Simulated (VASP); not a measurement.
GaN: single point with PBE

GaN:

```
CELL_PARAMETERS angstrom
0.00000 2.27424 2.27424
2.27424 0.00000 2.27424
2.27424 2.27424 0.00000
ATOMIC_POSITIONS crystal
Ga 0.00000 0.00000 0.00000
N 0.25000 0.25000 0.25000
```

| Quantity | Value |
| --- | --- |
| Program | VASP 6.6.1 |
| Task | single point |
| Functional | PBE |
| Potentials or basis | VASP PAW PBE potentials, release 64 (Ga_d, N) |
| Cutoff | 600 eV |
| k mesh | 10 × 10 × 10 |
| Occupations | gaussian, width 0.02 eV |
| Spin | no spin polarisation |

| Quantity | Value |
| --- | --- |
| Pressure | 0.0 GPa |
| Band gap on the k mesh | 1.55 eV |

Levels at points of the mesh, in eV from the valence-band top:
| k point | band 6 | band 7 | band 8 | band 9 | band 10 | band 11 | band 12 | band 13 |
| --- | --- | --- | --- | --- | --- | --- | --- | --- |
| (0.00, 0.00, 0.00) | -13.13 | 0.00 | 0.00 | 0.00 | 1.55 | 10.13 | 10.13 | 10.13 |
| (0.50, 0.00, 0.00) | -11.88 | -6.86 | -0.93 | -0.93 | 4.45 | 8.59 | 10.22 | 10.22 |
| (0.50, 0.50, 0.00) | -11.45 | -6.01 | -2.61 | -2.61 | 3.34 | 6.50 | 11.52 | 13.67 |

Wall time 36 s on 1 thread of AMD EPYC 7R43 64-Core Processor (Zen 3), with other jobs on the host, peak memory 0.13 GiB.
